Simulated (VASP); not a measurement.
# K3Mg4SiF12 (a cell with a defect) in VASP: relaxation of the atoms with PBEsol

Aim: the relaxation of the atoms of K3Mg4SiF12 (a cell with a defect) with PBEsol.

Everything below comes from runs of VASP 6.6.1. Logs are shortened: lines on timing, memory, paths and dates and some standing lists are left out, and cuts for length are marked.

**1. The cell of the first run**

The cell holds a defect, 40 atoms: a = 7.983 Å, b = 7.983 Å, c = 7.983 Å, α = 90.00°, β = 90.00°, γ = 90.00°.

**2. Relaxation of the atoms, PBEsol**

Contents of INCAR:

```
SYSTEM = K3Mg4SiF12
PREC = Accurate
ENCUT = 520
EDIFF = 1E-7
ISMEAR = -1
SIGMA = 0.05
LREAL = Auto
LASPH = .TRUE.
NELM = 120
ALGO = Normal
ISIF = 2
LWAVE = .FALSE.
LCHARG = .FALSE.
GGA = PS
IBRION = 2
NSW = 100
EDIFFG = -0.03
ISYM = -1
GGA_COMPAT = .FALSE.
NELMIN = 4
```

Contents of KPOINTS:

```
explicit points
1
Reciprocal
  0.25000000   0.25000000   0.25000000 1
```

Contents of POSCAR:

```
K3Mg4SiF12
1.0
    7.9825440000      0.0000000000      0.0000000000
    0.0000000000      7.9825440000      0.0000000000
    0.0000000000      0.0000000000      7.9825440000
Si K Mg F
2 6 8 24
Direct
    0.0020650000      0.9993960000      0.9998640000
    0.5025280000      0.4984620000      0.4968310000
    0.0008920000      0.0031830000      0.5015110000
    0.0016460000      0.4987320000      0.0005500000
    0.0065880000      0.4945430000      0.4994070000
    0.4962710000      0.9988960000      0.0015160000
    0.5009130000      0.9999930000      0.4994230000
    0.4967320000      0.5034090000      0.0038290000
    0.2529880000      0.2531060000      0.2502070000
    0.2456810000      0.2455950000      0.7556010000
    0.2490200000      0.7483160000      0.2490300000
    0.2524620000      0.7500770000      0.7474280000
    0.7533180000      0.2489150000      0.2487900000
    0.7483510000      0.2519980000      0.7469690000
    0.7469870000      0.7472280000      0.2465730000
    0.7471980000      0.7508610000      0.7481500000
    0.2493450000      0.2563150000      0.0034680000
    0.2516650000      0.2523030000      0.5019550000
    0.2542500000      0.7474770000      0.0045600000
    0.2512330000      0.7500900000      0.5016650000
    0.7502280000      0.2507030000      0.0027130000
    0.7479740000      0.2467410000      0.4953950000
    0.7459510000      0.7488160000      0.9988800000
    0.7460360000      0.7507750000      0.5016720000
    0.0000740000      0.2544260000      0.2494800000
    0.0017930000      0.2519340000      0.7486950000
    0.9982970000      0.7490020000      0.2538470000
    0.0005570000      0.7435930000      0.7537030000
    0.5007840000      0.2504070000      0.2511950000
    0.4979010000      0.2549300000      0.7511530000
    0.5013610000      0.7518140000      0.2528910000
    0.5019010000      0.7466000000      0.7512830000
    0.2451600000      0.0014940000      0.2559860000
    0.2481440000      0.9984750000      0.7435320000
    0.2475080000      0.4983600000      0.2528050000
    0.2521970000      0.4977560000      0.7514880000
    0.7486470000      0.0045960000      0.2500930000
    0.7530650000      0.9995600000      0.7495480000
    0.7556140000      0.5003730000      0.2511190000
    0.7459400000      0.5008800000      0.7505930000
```

Potentials or basis: VASP PAW PBE potentials, release 64 (Si, K_sv, Mg, F).

The run is started by

```console
> cat potpaw_PBE.64/Si/POTCAR potpaw_PBE.64/K_sv/POTCAR potpaw_PBE.64/Mg/POTCAR potpaw_PBE.64/F/POTCAR > POTCAR
> mpirun -np 1 vasp_std > vasp.out
```

OUTCAR:

```text
SYSTEM = K3Mg4SiF12
   PREC = Accurate
   ENCUT = 520
   EDIFF = 1E-7
   ISMEAR = -1
   LREAL = Auto
   LASPH = .TRUE.
   NELM = 120
   ISIF = 2
   GGA = PS
   IBRION = 2
   NSW = 100
   EDIFFG = -0.03
   ISYM = -1
   NELMIN = 4

 ion  position               nearest neighbor table
   1  0.002  0.999  1.000-  10 3.38
   2  0.503  0.498  0.497-
   3  0.001  0.003  0.502-  34 2.76  33 2.76  38 2.80  26 2.80  22 2.80  18 2.82  27 2.83  25 2.84
                            20 2.84  37 2.84  10 3.42  13 3.44  14 3.44  12 3.46  16 3.47   9 3.47
   4  0.002  0.499  0.001-  17 2.77  28 2.78  25 2.78  39 2.80  35 2.81  26 2.81  21 2.82  36 2.82
                            19 2.83  27 2.84  40 2.85  23 2.86  10 3.42  11 3.44  13 3.44   9 3.44
   5  0.007  0.495  0.499-  18 2.75  35 2.75  25 2.77  26 2.78  36 2.81  39 2.82  27 2.82  20 2.82
                            28 2.84   9 3.40  10 3.43  11 3.44  14 3.45  12 3.45  13 3.45  16 3.52
   6  0.496  0.999  0.002-  19 2.79  31 2.81  23 2.82  37 2.83  29 2.83  32 2.84  17 2.85  33 2.85
                            21 2.85  34 2.86  10 3.43  11 3.44   9 3.44  12 3.44  15 3.44  16 3.47
   7  0.501  1.000  0.499-  22 2.79  24 2.79  31 2.79  34 2.81  37 2.81  29 2.81  33 2.82  20 2.82
                            18 2.83  38 2.84  32 2.85  16 3.43  12 3.44  14 3.44   9 3.46  15 3.46
   8  0.497  0.503  0.004-  19 2.75  17 2.79  23 2.79  32 2.80  36 2.81  31 2.81  35 2.81  29 2.82
                            30 2.83  40 2.84  21 2.86  39 2.86  15 3.40  11 3.40   9 3.41  12 3.45
   9  0.253  0.253  0.250-  35 1.96  17 1.97  29 1.98  18 2.01  33 2.01  25 2.02   5 3.40   8 3.41
                             6 3.44   4 3.44   7 3.46   3 3.47
  10  0.246  0.246  0.756-  26 1.95  34 1.98  17 1.98  36 2.01  30 2.02  18 2.03   1 3.38   3 3.42
                             4 3.42   6 3.43   5 3.43   7 3.49   8 3.49
  11  0.249  0.748  0.249-  19 1.95  35 2.00  27 2.00  31 2.01  20 2.02  33 2.02   8 3.40   6 3.44
                             4 3.44   5 3.44   7 3.47   3 3.48
  12  0.252  0.750  0.747-  20 1.96  34 1.98  32 1.99  28 2.01  36 2.01  19 2.05   7 3.44   6 3.44
                             8 3.45   5 3.45   3 3.46   4 3.48
  13  0.753  0.249  0.249-  37 1.95  21 1.96  22 1.97  25 1.97  39 2.01  29 2.02   3 3.44   4 3.44
                             5 3.45   7 3.47   6 3.48   8 3.49
  14  0.748  0.252  0.747-  40 1.99  30 2.00  22 2.01  38 2.02  26 2.02  21 2.04   3 3.44   7 3.44
                             5 3.45   4 3.47   6 3.50   8 3.50
  15  0.747  0.747  0.247-  31 1.96  39 1.97  23 1.98  27 2.01  24 2.04  37 2.05   8 3.40   6 3.44
                             4 3.45   7 3.46   3 3.52   5 3.53
  16  0.747  0.751  0.748-  32 1.96  24 1.97  38 1.99  40 2.00  23 2.00  28 2.02   7 3.43   6 3.47
                             3 3.47   8 3.47   4 3.50   5 3.52
  17  0.249  0.256  0.003-   9 1.97  10 1.98   4 2.77   8 2.79   6 2.85
  18  0.252  0.252  0.502-   9 2.01  10 2.03   5 2.75   3 2.82   7 2.83
  19  0.254  0.747  0.005-  11 1.95  12 2.05   8 2.75   6 2.79   4 2.83
  20  0.251  0.750  0.502-  12 1.96  11 2.02   7 2.82   5 2.82   3 2.84
  21  0.750  0.251  0.003-  13 1.96  14 2.04   4 2.82   6 2.85   8 2.86
  22  0.748  0.247  0.495-  13 1.97  14 2.01   7 2.79   3 2.80
  23  0.746  0.749  0.999-  15 1.98  16 2.00   8 2.79   6 2.82   4 2.86
[... 184 lines left out ...]
 maximum number of plane-waves:     13679
 NGX is ok and might be reduce to    60

--------------------------------------- Ionic step        1  -------------------------------------------

 number of electron     245.9999944 magnetization

 Free energy of the ion-electron system (eV)
  ---------------------------------------------------
  ext. energy  EPLUGINS =         0.00000000
  ---------------------------------------------------
  free energy    TOTEN  =      -197.34201466 eV

  energy without entropy =     -197.11437062  energy(sigma->0) =     -197.22819264

------------------------ aborting loop because EDIFF is reached ----------------------------------------

  FORCE on cell =-STRESS in cart. coord.  units (eV):
  Direction    XX          YY          ZZ          XY          YZ          ZX
  --------------------------------------------------------------------------------------
  -------------------------------------------------------------------------------------
  Total       -0.8747059     -0.8003475     -0.6972679     -0.1358918     -0.0177187     -0.1094785
  in kB       -2.7551717     -2.5209557     -2.1962729     -0.4280356     -0.0558109     -0.3448384
  external PRESSURE =      -2.4908001 kB  Pullay stress =       0.0000000 kB
[... 203 lines left out ...]
  FREE ENERGIE OF THE ION-ELECTRON SYSTEM (eV)
  ---------------------------------------------------
  free  energy   TOTEN  =      -197.4584933411 eV

  energy  without entropy=     -197.2294569487  energy(sigma->0) =     -197.34397514

[... ionic steps 4 to 69 ...]

--------------------------------------- Ionic step       70  -------------------------------------------

 number of electron     246.0000061 magnetization

------------------------ aborting loop because EDIFF is reached ----------------------------------------
[... 143 lines left out ...]
--------------------------------------- Ionic step       72  -------------------------------------------

 number of electron     246.0000032 magnetization

 Free energy of the ion-electron system (eV)
  ---------------------------------------------------
  ext. energy  EPLUGINS =         0.00000000
  ---------------------------------------------------
  free energy    TOTEN  =      -198.46181869 eV

  energy without entropy =     -198.34143367  energy(sigma->0) =     -198.40162618

 E-fermi :   4.4939     XC(G=0):  -9.9224

 val. band max:        4.4490875179   @ k =   0.2500   0.2500   0.2500
 cond. band min:       4.5387492472   @ k =   0.2500   0.2500   0.2500
 fundamental gap:      0.0896617293
 Fermi energy:         4.4939183699

 k-point     1 :       0.2500    0.2500    0.2500
  band No.  band energies     occupation
      1     -26.8007      2.00000
      2     -26.7817      2.00000
      3     -26.7704      2.00000
      4     -26.7580      2.00000
      5     -26.7431      2.00000
      6     -26.7423      2.00000
[... 127 lines left out ...]
    134       8.9174      0.00000
    135       9.1976      0.00000
 [bands above 135 left out]

------------------------ aborting loop because EDIFF is reached ----------------------------------------

  FORCE on cell =-STRESS in cart. coord.  units (eV):
  Direction    XX          YY          ZZ          XY          YZ          ZX
  --------------------------------------------------------------------------------------
  -------------------------------------------------------------------------------------
  Total        5.2345447      0.0557508      5.2318492      0.8774333      0.8756903      0.9101459
  in kB       16.4879071      0.1756053     16.4794168      2.7637627      2.7582724      2.8668016
  external PRESSURE =      11.0476430 kB  Pullay stress =       0.0000000 kB
[... 55 lines left out ...]
  FREE ENERGIE OF THE ION-ELECTRON SYSTEM (eV)
  ---------------------------------------------------
  free  energy   TOTEN  =      -198.4618186910 eV

  energy  without entropy=     -198.3414336670  energy(sigma->0) =     -198.40162618

 reached required accuracy - stopping structural energy minimisation
```

OSZICAR:

```text
[... 659 lines left out ...]
DAV:   2    -0.198362228760E+03   -0.73051E-01   -0.66809E-01   332   0.184E+00    0.194E+00
DAV:   3    -0.198315531732E+03    0.46697E-01   -0.23368E-01   348   0.415E-01    0.239E-01
DAV:   4    -0.198314930966E+03    0.60077E-03   -0.26044E-03   340   0.158E-01    0.155E-01
DAV:   5    -0.198314415636E+03    0.51533E-03   -0.12752E-03   340   0.174E-01    0.599E-02
DAV:   6    -0.198314378321E+03    0.37315E-04   -0.45237E-04   340   0.784E-02    0.310E-02
DAV:   7    -0.198314372968E+03    0.53536E-05   -0.16616E-04   340   0.512E-02    0.143E-02
DAV:   8    -0.198314371094E+03    0.18741E-05   -0.17378E-05   364   0.192E-02    0.958E-03
DAV:   9    -0.198314370923E+03    0.17036E-06   -0.12524E-05   340   0.160E-02    0.730E-03
DAV:  10    -0.198314370113E+03    0.81001E-06   -0.26903E-06   396   0.807E-03    0.298E-03
DAV:  11    -0.198314370038E+03    0.74997E-07   -0.
```

Run time: 2.4 h. Hardware: 1 thread of Intel Xeon Platinum 8259CL at 2.50GHz (Skylake/Cascade Lake), shared host; peak memory 0.59 GiB.

Results:

```yaml
Free_energy: -198.4618 eV
Energy_gained_by_relaxing: 28.0 meV/atom
Ionic_steps: 72
Pressure_after_relaxing: 1.1 GPa
Largest_force_after_relaxing: 0.028 eV/Å
```

Forces on the atoms (eV/Å):
```
Si   0.009 -0.009  0.010
Si   0.001  0.002 -0.007
K    0.001 -0.001 -0.001
K   -0.001 -0.001  0.006
K   -0.001 -0.001  0.010
K    0.007 -0.002 -0.006
K    0.005  0.000 -0.005
K    0.000 -0.007 -0.001
Mg   0.000  0.005 -0.006
Mg   0.008 -0.006  0.018
Mg   0.000  0.002 -0.003
Mg   0.002  0.006  0.012
Mg  -0.017 -0.005 -0.020
Mg  -0.003  0.003  0.006
Mg   0.004 -0.014 -0.007
Mg   0.000 -0.005 -0.004
F   -0.002 -0.003 -0.015
F   -0.010  0.011 -0.001
F   -0.008  0.017  0.010
F   -0.001 -0.013 -0.011
F    0.002  0.005  0.011
F    0.013 -0.018 -0.004
F   -0.001 -0.006 -0.010
F    0.010  0.010  0.024
F    0.014  0.000  0.001
F    0.002 -0.004 -0.008
F   -0.011  0.002 -0.010
F   -0.017  0.012  0.005
F    0.003 -0.011  0.008
F    0.014  0.005 -0.010
F   -0.005  0.005  0.002
F   -0.001 -0.009  0.011
F    0.002  0.000  0.008
F    0.000  0.019 -0.002
F    0.003 -0.003 -0.014
F   -0.009  0.002  0.004
F   -0.007  0.006  0.003
F   -0.008 -0.001 -0.002
F   -0.012 -0.002  0.008
F    0.015  0.008 -0.012
```

Stress tensor (GPa, compression positive):
```
1.65 0.28 0.29
0.28 0.02 0.28
0.29 0.28 1.65
```

The path:
| step | energy change (eV) | largest force (eV/Å) | pressure (GPa) |
| --- | --- | --- | --- |
| 1 | 0.0000 | 0.5885 | -0.25 |
| 3 | -0.1165 | 0.1388 | -0.35 |
| 5 | -0.1447 | 0.1160 | -0.39 |
| 7 | -0.1530 | 0.0579 | -0.41 |
| 9 | -0.1573 | 0.0683 | -0.41 |
| 11 | -0.1625 | 0.0794 | -0.41 |
| 13 | -0.1766 | 0.0882 | -0.42 |
| 15 | -0.1701 | 0.3620 | -0.42 |
| 17 | -0.1980 | 0.2227 | -0.45 |
| 19 | -0.2043 | 0.2113 | -0.45 |
| 21 | -0.2063 | 0.1990 | -0.45 |
| 23 | -0.2230 | 0.1571 | -0.47 |
| 25 | -0.2377 | 0.2023 | -0.47 |
| 27 | -0.2693 | 0.2425 | -0.48 |
| 29 | -0.2944 | 0.3212 | -0.42 |
| 31 | -0.3419 | 0.3512 | -0.16 |
| 33 | -0.3738 | 0.3688 | -0.18 |
| 35 | -0.1943 | 2.7034 | 1.14 |
| 37 | -0.4479 | 0.3995 | 0.23 |
| 39 | -0.5832 | 0.8496 | 0.79 |
| 41 | -0.7579 | 0.7377 | 0.83 |
| 43 | -0.8680 | 0.4129 | 0.93 |
| 45 | -0.9318 | 0.3698 | 1.03 |
| 47 | -0.9724 | 0.2555 | 1.01 |
| 49 | -0.9981 | 0.1488 | 0.97 |
| 51 | -1.0152 | 0.2558 | 0.93 |
| 53 | -1.0326 | 0.1700 | 0.92 |
| 55 | -1.0358 | 0.1921 | 0.92 |
| 57 | -1.0569 | 0.1569 | 1.03 |
| 59 | -1.0772 | 0.2178 | 1.12 |
| 61 | -1.0933 | 0.1518 | 1.17 |
| 63 | -1.1039 | 0.1117 | 1.13 |
| 65 | -1.1109 | 0.0782 | 1.11 |
| 67 | -1.1149 | 0.0814 | 1.11 |
| 69 | -1.1170 | 0.0396 | 1.11 |
| 71 | -1.1187 | 0.0474 | 1.11 |
| 72 | -1.1198 | 0.0285 | 1.10 |

Final structure:
```
Si K Mg F
1.0
     7.98254    0.00000    0.00000
     0.00000    7.98254    0.00000
     0.00000    0.00000    7.98254
Si K Mg F
2 6 8 24
Direct
  0.03045 0.94011 0.02758
  0.52762 0.43894 0.53275
  0.00216 0.99898 0.50372
  0.99909 0.49113 0.99843
  0.00417 0.50001 0.50098
  0.50273 0.00020 0.00395
  0.49830 0.98897 0.50017
  0.50217 0.50098 0.00477
  0.24907 0.24877 0.24989
  0.24040 0.24935 0.75122
  0.26066 0.74745 0.26089
  0.25057 0.74910 0.74110
  0.75055 0.25073 0.24205
  0.76087 0.24701 0.76193
  0.74128 0.75063 0.25070
  0.75023 0.75010 0.75067
  0.26697 0.25904 0.99569
  0.23716 0.24077 0.50309
  0.21982 0.78255 0.00176
  0.23997 0.74998 0.49868
  0.73987 0.24644 0.99930
  0.71702 0.28833 0.50312
  0.73329 0.74427 0.00288
  0.76552 0.75491 0.49537
  0.99465 0.25599 0.26932
  0.99814 0.25053 0.73964
  0.00226 0.78677 0.21921
  0.00262 0.73796 0.73392
  0.50227 0.24625 0.23677
  0.50137 0.28342 0.71961
  0.49851 0.74646 0.24101
  0.49535 0.75894 0.76517
  0.27178 0.99598 0.26866
  0.25768 0.00154 0.74883
  0.22968 0.50700 0.23377
  0.24930 0.50144 0.75854
  0.74508 0.00300 0.26263
  0.73285 0.00754 0.72979
  0.76284 0.50290 0.24505
  0.76496 0.49564 0.77079
```

Caveat: the PAW data sets were made with another functional, which shifts forces and pressure a little.
